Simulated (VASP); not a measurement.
Runs of VASP 6.6.1 on Yb3BP3. The structure is that of space group Pm-3m (No. 221), or close to it. The cells are those of the table. 

```csv
task,cell,k mesh,cutoff (eV),gap on the mesh (eV),pressure (GPa)
single point,"a = 5.390 Å, 7 atoms",8 × 8 × 8,520,none,(a)
single point,"a = 5.499 Å, 7 atoms",8 × 8 × 8,520,none,-1.6
single point,"a = 5.196 Å, 7 atoms",4 × 4 × 4,520,none,10.8
single point,"a = 5.449 Å, 7 atoms",4 × 4 × 4,520,none,-0.1
single point,"a = 5.445 Å, 7 atoms",8 × 8 × 8,520,none,-0.1
relaxation of cell and atoms,"relaxed from a = 5.196 Å, 7 atoms",4 × 4 × 4,600,none,-0.2
single point,"a = 5.552 Å, 7 atoms",8 × 8 × 8,520,none,-2.7
single point,"a = 5.334 Å, 7 atoms",8 × 8 × 8,520,none,4.1
single point,"a = 5.276 Å, 7 atoms",8 × 8 × 8,520,none,6.3
single point,"a = 5.218 Å, 7 atoms",8 × 8 × 8,520,none,(b)
```

Alike in all rows: level PBE; potentials or basis VASP PAW PBE potentials, release 64 (Yb, B, P); no spin polarisation; smearing gaussian 0.1 eV.

Problem. Fill in the values left out.

Solution. (a) 1.8; (b) 9.9.

Caveats: spin-orbit coupling is left out, which moves the levels of the heavy elements; the cell stands under pressure (at least some runs).

A k mesh can miss the band edges, and the runs leave out spin-orbit coupling on Yb.

A gap of «none» marks levels without a gap at the run's occupations.

Wall times with 7 atoms in the input: PBE single point (9 runs), 9.5 to 49 min each; PBE cell relaxation, 46 min. They ran on one MPI rank of AMD EPYC 9R45 (Zen 5) or Intel Xeon 8259CL. Launch command: `mpirun -np 1 vasp_std > vasp.out`. Each time covers all that its run computed. The hosts were shared, so the times are rough.
